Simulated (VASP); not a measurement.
# Ge: single point with r2SCAN+D3(BJ)

The system is Ge.

```
Ge
1.0
     2.74708    0.00000    0.00000
    -1.37354    2.37904    0.00000
     0.00000    0.00000    4.69048
Ge
2
Direct
  0.33333 0.66667 0.25000
  0.66667 0.33333 0.75000
```

This isn't the form of Ge at room conditions, which is diamond.

| Item | Value |
| --- | --- |
| Program | VASP 6.6.1 |
| Task | single point |
| Functional | r2SCAN |
| Dispersion | D3(BJ) |
| Potentials or basis | VASP PAW PBE potentials, release 64 (Ge_d) |
| Cutoff | 550 eV |
| k mesh | 7 × 7 × 4 |
| Occupations | fermi-dirac, width 0.05 eV |
| Spin | no spin polarisation |

```yaml
Pressure: 19.2 GPa
Band_gap_on_the_k_mesh: zero (bands 14 and 15 overlap by 11.79 eV)
Dispersion_energy_per_atom: -0.205 eV
```

Levels at points of the mesh, in eV from the Fermi level:
```
           k point  band 11  band 12  band 13  band 14  band 15  band 16  band 17  band 18
(0.00, 0.00, 0.00)   -16.17    -9.66    -7.75     9.36     9.36    10.46    11.57    11.57
(0.00, 0.00, 0.50)   -14.34   -14.34     0.45     0.45    10.65    10.65    10.65    10.65
```

Wall time 58 s on 1 thread of Intel(R) Xeon(R) Processor (Emerald Rapids), with other jobs on the host, peak memory 0.17 GiB.

Caveat: the k points lie up to 0.38 Å⁻¹ apart, too coarse for converged energies and pressures of a metal; three body term missing; the PAW data sets were made with another functional, which shifts forces and pressure a little.
